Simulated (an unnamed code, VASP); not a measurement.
**Hg: VASP beside the unnamed code**

Contents of INCAR:

```
AGGAC = 1.0
AGGAX = 1.0
ALDAC = 0.0
ALDAX = 1.0
ALGO = Normal
EDIFF = 1E-6
ENCUT = 520
GGA = B5
ISIF = 2
ISMEAR = -1
LASPH = T
LCHARG = F
LREAL = F
LWAVE = F
NBANDS = 19
NELM = 100
PREC = Accurate
SIGMA = 0.1
```

File KPOINTS:

```
k-points
0
Gamma
  10 10 6
```

Contents of POSCAR:

```
Hg
1.0
    6.0938689268      0.0000000000      0.0000000000
   -3.0469344634      5.2774452979      0.0000000000
    0.0000000000      0.0000000000      9.3656859700
Hg
2
Direct
    0.3333333333      0.6666666667      0.2500000000
    0.6666666667      0.3333333333      0.7500000000
```

Input for the unnamed code:

```yaml
crystal:
  lattice:
    - [6.0938689268, 0.0, 0.0]
    - [-3.0469344634, 5.2774452979, 0.0]
    - [0.0, 0.0, 9.36568597]
  atoms:
    - { symbol: Hg, position: [0.3333333333, 0.6666666667, 0.25] }
    - { symbol: Hg, position: [0.6666666667, 0.3333333333, 0.75] }
hamiltonian:
  xc: blyp
  pseudopotentials:
    kind: paw
    paw:
      Hg: "pseudopotentials/Hg.paw"
basis:
  ecutwfc: 420
  fft_grid_basis: typed
kpoints:
  mp_grid: { grid: [10, 10, 6], shift: [0, 0, 0] }
magnetization:
  spin_polarized: false
scf:
  occupations: { method: fermi_dirac, width: 0.1 }
output:
  write_density: true
  write_potential: true
  elf: true
  volumetric_format: npy
```

Alike in both runs: task single point; functional BLYP; k mesh 10 × 10 × 6; occupations fermi-dirac, width 0.1 eV; no spin polarisation.

|  | VASP | unnamed code |
| --- | --- | --- |
| version | VASP 6.6.1 | unnamed code |
| potentials or method | VASP PAW PBE potentials, release 64 (Hg) | plane waves (420 eV) with PAW, scalar-relativistic |
| plane-wave cutoff (eV) | 520 | 420 |
| valence electrons in the cell | 24 | 40 |

```csv
,VASP,unnamed code,unnamed code less VASP
gap on the k mesh at the Fermi level (eV),4.78,4.81,+0.030
```

VASP's potentials were made for PBE, not for BLYP. VASP's potentials hold 24 valence electrons a cell and the unnamed code's 40, so a difference there can come from the potentials and not from the codes. The unnamed code's warnings: xc potential rough in thin density.

Neither program's run includes spin-orbit coupling.
